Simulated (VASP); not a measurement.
Write the native input for VASP 6.6.1 that does the following.

| Property | Result |
| --- | --- |
| Task | single point |
| Functional | r2SCAN |
| Potentials or basis | VASP PAW PBE potentials, release 64 (Ga_d, As) |
| Cutoff | 550 eV |
| k mesh | 8 × 8 × 8 |
| Occupations | gaussian, width 0.01 eV |
| Spin | no spin polarisation |
| Dipole correction | no |
| Further INCAR settings | ALGO = Normal; EDIFF = 1e-06; NBANDS = 16 |

The system is GaAs.

```xyz
2
Lattice="2.8334 2.8334 0.0000 -2.8334 2.8334 0.0000 0.0000 2.8334 2.8334" Properties=species:S:1:pos:R:3 pbc="T T T"
Ga    0.0000    0.0000    0.0000
As    1.4167    4.2501    1.4167
```

The input as run:

POSCAR

```
GaAs
1.0
    2.8334300943      2.8334300943      0.0000000000
   -2.8334300943      2.8334300943      0.0000000000
    0.0000000000      2.8334300943      2.8334300943
Ga As
1 1
Direct
    0.0000000000      0.0000000000      0.0000000000
    0.7500000000      0.2500000000      0.5000000000
```

INCAR.step1

```
SYSTEM = GaAs
PREC     = Accurate       ! precision mode
ENCUT    = 550            ! plane-wave cutoff, eV
ISMEAR   = 0              ! smearing method
SIGMA    = 0.01           ! smearing width, eV
LREAL    = .FALSE.        ! projectors in reciprocal space
LASPH    = .TRUE.         ! aspherical terms in the spheres
NELM     = 120            ! most SCF steps
NBANDS   = 16             ! bands
GGA      = PE             ! functional
ALGO     = Normal         ! electronic algorithm
EDIFF    = 1E-5           ! SCF threshold, eV
LWAVE    = .TRUE.         ! write WAVECAR
LCHARG   = .FALSE.        ! write CHGCAR
GGA_COMPAT= .FALSE.
```

INCAR.step2

```
SYSTEM = GaAs
PREC     = Accurate       ! precision mode
ENCUT    = 550            ! plane-wave cutoff, eV
EDIFF    = 1E-6           ! SCF threshold, eV
ISMEAR   = 0              ! smearing method
SIGMA    = 0.01           ! smearing width, eV
LREAL    = .FALSE.        ! projectors in reciprocal space
LASPH    = .TRUE.         ! aspherical terms in the spheres
NELM     = 120            ! most SCF steps
ALGO     = Normal         ! electronic algorithm
ISIF     = 2              ! what is computed and relaxed
LWAVE    = .FALSE.        ! write WAVECAR
LCHARG   = .FALSE.        ! write CHGCAR
METAGGA  = R2SCAN         ! meta-GGA
LMIXTAU  = .TRUE.       
NBANDS   = 16             ! bands
ISTART   = 1            
GGA_COMPAT= .FALSE.
```

KPOINTS

```
regular mesh
0
G
  8 8 8
  0 0 0
```

Potentials or basis: VASP PAW PBE potentials, release 64 (Ga_d, As).

The run is started by

```console
$ cat potpaw_PBE.64/Ga_d/POTCAR potpaw_PBE.64/As/POTCAR > POTCAR
$ cp INCAR.step1 INCAR
$ mpirun -np 1 vasp_std > vasp.out
$ cp INCAR.step2 INCAR
$ mpirun -np 1 vasp_std > vasp.out
```

Results of the run:

The pressure is 0.1 GPa and the band gap on the k mesh is 0.94 eV.

Caveat: the PAW data sets were made with another functional, which shifts forces and pressure a little.

It took 73 s on 1 thread of AMD EPYC 7R13 Processor (Zen 3), with other jobs on the host, peak memory 0.16 GiB.
